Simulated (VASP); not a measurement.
# Cu2Ni (P-6m2) in VASP: single point with PBE

Aim: the single point of Cu2Ni with PBE.

Everything below comes from runs of VASP 6.6.1. Logs are shortened: lines on timing, memory, paths and dates and some standing lists are left out, and cuts for length are marked.

## (1) The cell of the first run

Symmetry: P-6m2, No. 187, hexagonal system. Conventional cell: a = 2.527 Å, b = 2.527 Å, c = 12.553 Å, α = 90.00°, β = 90.00°, γ = 120.00°. Within 3.3 Å of Cu (site symmetry 3m) lie 9 Cu at 2.53 to 2.58 Å and 3 Ni at 2.53 Å. Within 3.3 Å of Cu (site symmetry -6m2) lie 6 Cu at 2.53 Å and 6 Ni at 2.54 Å. Within 3.3 Å of Cu (site symmetry -6m2) lie 12 Cu at 2.53 to 2.58 Å. Within 3.3 Å of Ni (site symmetry 3m) lie 6 Ni at 2.53 Å and 6 Cu at 2.53 to 2.54 Å.

## (2) Single point, PBE

Contents of INCAR:

```
SYSTEM = Cu2Ni
PREC = Accurate ; ENCUT = 600
EDIFF = 1E-6 ; ISMEAR = -1
SIGMA = 0.15 ; LREAL = .False.
LASPH = .True. ; NELM = 120
ALGO = Normal ; ISIF = 2
LWAVE = .False. ; LCHARG = .False.
GGA = PE ; NBANDS = 41
GGA_COMPAT = .False.
```

Contents of KPOINTS:

```
regular mesh
0
Gamma
  18 18 4
  0 0 0
```

Contents of POSCAR:

```
Cu2Ni
1.0
    2.5266632751      0.0000000000      0.0000000000
   -1.2633316376      2.1881545830      0.0000000000
    0.0000000000      0.0000000000     12.5528168978
Cu Ni
4 2
Direct
    0.3333333333      0.6666666667      0.8305437179
    0.3333333333      0.6666666667      0.1694562821
    0.3333333333      0.6666666667      0.5000000000
    0.6666666667      0.3333333333      0.0000000000
    0.6666666667      0.3333333333      0.3345159403
    0.6666666667      0.3333333333      0.6654840597
```

Potentials or basis: VASP PAW PBE potentials, release 64 (Cu, Ni).

On the command line:

```sh
cat potpaw_PBE.64/Cu/POTCAR potpaw_PBE.64/Ni/POTCAR > POTCAR
mpirun -np 1 vasp_std > vasp.out
```

OUTCAR:

```text
SYSTEM = Cu2Ni
   PREC = Accurate
   ENCUT = 600
   EDIFF = 1E-6
   ISMEAR = -1
   LREAL = .False.
   LASPH = .True.
   NELM = 120
   ISIF = 2
   GGA = PE

 ion  position               nearest neighbor table
   1  0.333  0.667  0.831-   6 2.53   6 2.53   6 2.53   4 2.58   4 2.58   4 2.58
   2  0.333  0.667  0.169-   5 2.53   5 2.53   5 2.53   4 2.58   4 2.58   4 2.58
   3  0.333  0.667  0.500-   5 2.54   6 2.54   5 2.54   6 2.54   5 2.54   6 2.54
   4  0.667  0.333  0.000-   1 2.58   2 2.58   1 2.58   2 2.58   1 2.58   2 2.58
   5  0.667  0.333  0.335-   2 2.53   2 2.53   2 2.53   3 2.54   3 2.54   3 2.54
   6  0.667  0.333  0.665-   1 2.53   1 2.53   1 2.53   3 2.54   3 2.54   3 2.54

  LATTYP: Found a hexagonal cell.
 ALAT       =     2.5266632751
 C/A-ratio  =     4.9681400056

  Lattice vectors:

 A1 = (   2.5266632751,   0.0000000000,   0.0000000000)
 A2 = (  -1.2633316376,   2.1881545830,   0.0000000000)
 A3 = (   0.0000000000,   0.0000000000,  12.5528168978)

Analysis of symmetry for initial positions (statically):
=====================================================================
 Subroutine PRICEL returns:
 Original cell was already a primitive cell.

 Routine SETGRP: Setting up the symmetry group for a
 hexagonal supercell.

 Subroutine GETGRP returns: Found 12 space group operations
 (whereof 12 operations were pure point group operations)
 out of a pool of 24 trial point group operations.

The static configuration has the point symmetry D_3h.

Analysis of symmetry for dynamics (positions and initial velocities):
=====================================================================
 Subroutine PRICEL returns:
 Original cell was already a primitive cell.

 Routine SETGRP: Setting up the symmetry group for a
 hexagonal supercell.

 Subroutine GETGRP returns: Found 12 space group operations
 (whereof 12 operations were pure point group operations)
 out of a pool of 24 trial point group operations.

The dynamic configuration has the point symmetry D_3h.

 Subroutine INISYM returns: Found 12 space group operations
 (whereof 12 operations are pure point group operations),
 and found     1 'primitive' translations

----------------------------------------------------------------------------------------

                                     Primitive cell

  volume of cell :      69.4011

  direct lattice vectors                    reciprocal lattice vectors
     2.526663275  0.000000000  0.000000000     0.395778895  0.228503052  0.000000000
    -1.263331638  2.188154583  0.000000000     0.000000000  0.457006104  0.000000000
     0.000000000  0.000000000 12.552816898     0.000000000  0.000000000  0.079663394

  length of vectors
     2.526663275  2.526663275 12.552816898     0.457006104  0.457006104  0.079663394

  position of ions in fractional coordinates (direct lattice)
     0.333333333  0.666666667  0.830543718
     0.333333333  0.666666667  0.169456282
     0.333333333  0.666666667  0.500000000
     0.666666667  0.333333333  0.000000000
     0.666666667  0.333333333  0.334515940
     0.666666667  0.333333333  0.665484060

  ion indices of the primitive-cell ions
   primitive index   ion index
                 1           1
                 2           2
                 3           3
                 4           4
                 5           5
                 6           6

----------------------------------------------------------------------------------------

 KPOINTS: regular mesh

Automatic generation of k-mesh.
 Grid dimensions read from file:
 generate k-points for:   18   18    4

 Generating k-lattice:

  Cartesian coordinates                     Fractional coordinates (reciprocal lattice)
     0.021987716  0.012694614  0.000000000     0.055555556  0.000000000  0.000000000
     0.000000000  0.025389228  0.000000000     0.000000000  0.055555556  0.000000000
     0.000000000  0.000000000  0.019915849     0.000000000  0.000000000  0.250000000

  Length of vectors
     0.025389228  0.025389228  0.019915849

  Shift w.r.t. Gamma in fractional coordinates (k-lattice)
     0.000000000  0.000000000  0.000000000

 Subroutine IBZKPT returns following result:
 ===========================================

 Found    111 irreducible k-points:

 Following reciprocal coordinates:
            Coordinates               Weight
  0.000000  0.000000  0.000000      1.000000
  0.055556  0.000000  0.000000      6.000000
  0.111111  0.000000  0.000000      6.000000
  0.166667  0.000000  0.000000      6.000000
  0.222222  0.000000  0.000000      6.000000
  0.277778 -0.000000  0.000000      6.000000
[... 16 lines left out ...]
  0.333333  0.111111  0.000000     12.000000
  0.388889  0.111111  0.000000     12.000000
 [... further k-points ...]
   k-points           NKPTS =    111   k-points in BZ     NKDIM =    111   number of bands    NBANDS=     41
   number of dos      NEDOS =    301   number of ions     NIONS =      6
   total plane-waves  NPLWV =  40000
   dimension x,y,z NGX =    20 NGY =   20 NGZ =  100
   dimension x,y,z NGXF=    40 NGYF=   40 NGZF=  200
   ions per type =               4   2
   NGX,Y,Z   is equivalent  to a cutoff of  13.16, 13.16, 13.24 a.u.
   NGXF,Y,Z  is equivalent  to a cutoff of  26.32, 26.32, 26.49 a.u.
 SYSTEM =  Cu2Ni
   PREC   = accura    normal or accurate (medium, high low for compatibility)
   ISTART =      0    job   : 0-new  1-cont  2-samecut
   ICHARG =      2    charge: 1-file 2-atom 10-const
   ISPIN  =      1    spin polarized calculation?
   LNONCOLLINEAR =      F non collinear calculations
   LSORBIT =      F    spin-orbit coupling
   LASPH  =      T    aspherical Exc in radial PAW
   ENCUT  =  600.0 eV  44.10 Ry    6.64 a.u.   5.05  5.05 25.07*2*pi/ulx,y,z
   NELM   =    120;   NELMIN=  2; NELMDL= -5     # of ELM steps
   EDIFF  = 0.1E-05   stopping-criterion for ELM
   LREAL  =      F    real-space projection
   EDIFFG = 0.1E-04   stopping-criterion for IOM
   NSW    =      0    number of steps for IOM
   IBRION =     -1    ionic relax: 0-MD 1-quasi-New 2-CG
   NFREE  =      0    steps in history (QN), initial steepest desc. (CG)
   ISIF   =      2    stress and relaxation
   ISYM   =      2    0-nonsym 1-usesym 2-fastsym
   POTIM  = 0.5000    time-step for ionic-motion
   TEBEG  =    0.0;   TEEND  =   0.0 temperature during run
   PSTRESS=    0.0 pullay stress
   NELECT =      64.0000    total number of electrons
   NUPDOWN=      -1.0000    fix difference up-down
   EMIN   =  10.00;   EMAX   =-10.00  energy-range for DOS
   EFERMI =   0.00;   METHOD = LEGACY
   ISMEAR =    -1;   SIGMA  =   0.15  broadening in eV -4-tet -1-fermi 0-gaus
   EFERMI_NEDOS =   21; number of points for ismear=-14 and -15
   IALGO  =     38    algorithm
   IMIX   =      4    mixing-type and parameters
     AMIX     =   0.40;   BMIX     =  1.00
     AMIX_MAG =   1.60;   BMIX_MAG =  1.00
  volume/ion in A,a.u.               =      11.57        78.06
  Fermi-wavevector in a.u.,A,eV,Ry     =   1.593478  3.011236 34.547518  2.539171
  Thomas-Fermi vector in A             =   2.691701
   LORBIT       =      0    0 simple, 1 ext, 2 COOP (PROOUT), +10 PAW based schemes
   GGA     = PE    functional components
   LHFCALC =     F    Hartree Fock is set to
   AEXX    =    0.0000 exact exchange contribution
   IVDW    =     0    specifies the selected vdW correction
   LEPSILON=     F    determine dielectric tensor
   LRPA    =     F    only Hartree local field effects (RPA)
 non-spin polarized calculation
  energy-cutoff  :      600.00
  volume of cell :       69.40
 maximum number of plane-waves:      2346
   NGX = 11   NGY = 11   NGZ = 51

 number of electron      63.9999994 magnetization

 Free energy of the ion-electron system (eV)
  ---------------------------------------------------
  ext. energy  EPLUGINS =         0.00000000
  ---------------------------------------------------
  free energy    TOTEN  =       -25.89855500 eV

  energy without entropy =      -25.56699804  energy(sigma->0) =      -25.73277652

 E-fermi :   7.9593     XC(G=0): -12.8583

 val. band max:        7.9587985042   @ k =   0.1667   0.1111   0.0000
 cond. band min:       7.9687987445   @ k =   0.1667   0.0556   0.0000
 fundamental gap:      0.0100002403
 Fermi energy:         7.9592841878

 k-point     1 :       0.0000    0.0000    0.0000
  band No.  band energies     occupation
      1      -1.1854      2.00000
      2      -0.2164      2.00000
      3      -0.0916      2.00000
      4       2.0805      2.00000
      5       2.3511      2.00000
      6       3.1680      2.00000
[... 33 lines left out ...]
     40      24.8521      0.00000
     41      24.9634      0.00000

 k-point     2 :       0.0556    0.0000    0.0000
  band No.  band energies     occupation
      1      -1.0826      2.00000
      2      -0.1177      2.00000
      3       0.0067      2.00000
      4       2.1642      2.00000
      5       2.4314      2.00000
      6       3.2287      2.00000
[... 33 lines left out ...]
     40      24.9346      0.00000
     41      25.0433      0.00000

 k-point     3 :       0.1111    0.0000    0.0000
  band No.  band energies     occupation
      1      -0.7775      2.00000
      2       0.1741      2.00000
      3       0.2970      2.00000
      4       2.4057      2.00000
      5       2.6604      2.00000
      6       3.3980      2.00000
[... 33 lines left out ...]
     40      25.1655      0.00000
     41      25.2498      0.00000

 k-point     4 :       0.1667    0.0000    0.0000
  band No.  band energies     occupation
      1      -0.2805      2.00000
      2       0.6442      2.00000
      3       0.7632      2.00000
      4       2.7701      2.00000
      5       2.9954      2.00000
      6       3.6329      2.00000
[... 825 lines left out ...]
     40      16.9689      0.00000
     41      18.9121      0.00000

 k-point    23 :       0.3333    0.1111    0.0000
  band No.  band energies     occupation
      1       2.9145      2.00000
      2       3.2059      2.00000
      3       3.2686      2.00000
      4       3.6840      2.00000
      5       3.7456      2.00000
      6       3.9211      2.00000
[... 33 lines left out ...]
     40      15.6905      0.00000
     41      17.2571      0.00000

 k-point    24 :       0.3889    0.1111    0.0000
  band No.  band energies     occupation
      1       3.2217      2.00000
      2       3.3141      2.00000
      3       3.4981      2.00000
      4       3.6330      2.00000
      5       3.7952      2.00000
      6       3.9160      2.00000
[... 33 lines left out ...]
     40      15.7437      0.00000
     41      16.0174      0.00000

 [... further k-points ...]

------------------------ aborting loop because EDIFF is reached ----------------------------------------

  FORCE on cell =-STRESS in cart. coord.  units (eV):
  Direction    XX          YY          ZZ          XY          YZ          ZX
  --------------------------------------------------------------------------------------
  -------------------------------------------------------------------------------------
  Total        0.1417848      0.1417848      0.1066844     -0.0000000      0.0000000     -0.0000000
  in kB        3.2732084      3.2732084      2.4628893     -0.0000000      0.0000000     -0.0000000
  external PRESSURE =       3.0031021 kB  Pullay stress =       0.0000000 kB

 VOLUME and BASIS-vectors are now :
 -----------------------------------------------------------------------------
  energy-cutoff  :      600.00
  volume of cell :       69.40
      direct lattice vectors                 reciprocal lattice vectors
     2.526663275  0.000000000  0.000000000     0.395778895  0.228503052  0.000000000
    -1.263331638  2.188154583  0.000000000     0.000000000  0.457006104  0.000000000
     0.000000000  0.000000000 12.552816898     0.000000000  0.000000000  0.079663394

 POSITION                                       TOTAL-FORCE (eV/Angst)
 -----------------------------------------------------------------------------------
     -0.00000      1.45877     10.42566        -0.000000     -0.000000     -0.010791
     -0.00000      1.45877      2.12715        -0.000000     -0.000000      0.010791
     -0.00000      1.45877      6.27641        -0.000000      0.000000      0.000000
      1.26333      0.72938      0.00000         0.000000     -0.000000      0.000000
      1.26333      0.72938      4.19912         0.000000      0.000000     -0.000317
      1.26333      0.72938      8.35370         0.000000     -0.000000      0.000317
 -----------------------------------------------------------------------------------
    total drift:                                0.000002     -0.000001     -0.000000

  FREE ENERGIE OF THE ION-ELECTRON SYSTEM (eV)
  ---------------------------------------------------
  free  energy   TOTEN  =       -25.8985550005 eV

  energy  without entropy=      -25.5669980442  energy(sigma->0) =      -25.73277652
```

Run time: 13 min. Hardware: 1 thread of Oxide Virtual Turin-like, shared host; peak memory 0.38 GiB.

What came out:

* Free energy: -25.8986 eV
* Pressure: 0.3 GPa
* Largest force: 0.011 eV/Å
* Band gap on the k mesh: zero (bands 32 and 33 overlap by 4.40 eV)

Forces in eV/Å, atoms in the order of the input:
```
Cu   0.000  0.000 -0.011
Cu   0.000  0.000  0.011
Cu   0.000  0.000  0.000
Cu   0.000  0.000  0.000
Ni   0.000  0.000  0.000
Ni   0.000  0.000  0.000
```

Levels at points of the mesh, in eV from the Fermi level:
| k point | band 30 | band 31 | band 32 | band 33 | band 34 | band 35 | band 36 | band 37 |
| --- | --- | --- | --- | --- | --- | --- | --- | --- |
| (0.00, 0.00, 0.00) | -1.32 | -1.32 | -0.76 | -0.43 | -0.43 | -0.41 | -0.41 | 4.31 |
| (0.50, 0.00, 0.00) | 0.04 | 0.13 | 0.42 | 0.72 | 1.44 | 1.93 | 2.44 | 5.69 |
| (0.00, 0.00, 0.50) | -1.44 | -1.33 | -1.33 | -0.43 | -0.43 | -0.41 | -0.41 | 5.54 |
| (0.50, 0.00, 0.50) | 0.04 | 0.32 | 0.68 | 0.83 | 0.99 | 2.00 | 2.46 | 5.37 |

Spin polarisation is off, so any magnetic state and its effect on volume and gap are missing.
